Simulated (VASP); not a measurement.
## TaN: single point with PBEsol

The system is TaN.

```xyz
2
Lattice="0.0000 1.9883 2.1790 2.3697 0.0000 2.1790 2.3697 1.9883 0.0000" Properties=species:S:1:pos:R:3 pbc="T T T"
Ta    2.3697    1.9883    2.1790
N     0.0000    0.0000    0.0000
```

This cell differs from its parent crystal: strain +0.0875 x Voigt [1, -1, 0, 0, 0, 0].

```yaml
Program: VASP 6.6.1
Task: single point
Functional: PBEsol
Potentials_or_basis: VASP PAW PBE potentials, release 64 (Ta_pv, N)
Cutoff: 520 eV
k_mesh: 18 × 18 × 18
Occupations: gaussian, width 0.15 eV
Spin: no spin polarisation
Dipole_correction: no
Further_INCAR_settings: ALGO = Normal; EDIFF = 1e-06; NBANDS = 15
```

```json
{
  "Pressure": "30.2 GPa",
  "Band gap on the k mesh": "zero (bands 8 and 9 overlap by 3.88 eV)"
}
```

Stress tensor (GPa, compression positive):
```
-13.24   0.00   0.00
  0.00  98.97   0.00
  0.00   0.00   5.00
```

Levels at points of the mesh, in eV from the Fermi level:
```csv
k point,band 4,band 5,band 6,band 7,band 8,band 9,band 10,band 11,band 12,band 13
"(0.00, 0.00, 0.00)",-19.10,-4.18,-3.95,-3.20,-3.13,-2.11,-1.91,-0.88,0.11,4.79
"(0.50, 0.00, 0.00)",-15.52,-10.63,-8.06,-7.99,1.56,2.86,3.07,3.77,5.74,9.01
"(0.50, 0.50, 0.00)",-17.92,-6.65,-5.39,-4.86,-3.94,1.00,2.53,4.88,6.22,8.35
"(0.50, 0.00, 0.50)",-17.87,-5.78,-5.36,-5.13,-4.96,2.24,2.95,4.51,5.68,8.74
"(0.00, 0.50, 0.50)",-18.00,-7.38,-5.48,-4.49,-3.75,1.72,3.36,4.03,5.00,8.01
```

It took 2.4 min on 1 thread of Intel(R) Xeon(R) Platinum 8488C (Sapphire Rapids), with other jobs on the host, peak memory 0.37 GiB.

Caveat: the cell differs from its parent crystal (strain +0.0875 x Voigt [1, -1, 0, 0, 0, 0]); the stress differs along the axes, from -13 to 99 GPa; the PAW data sets were made with another functional, which shifts forces and pressure a little; spin-orbit coupling is left out, which moves the levels of the heavy elements.
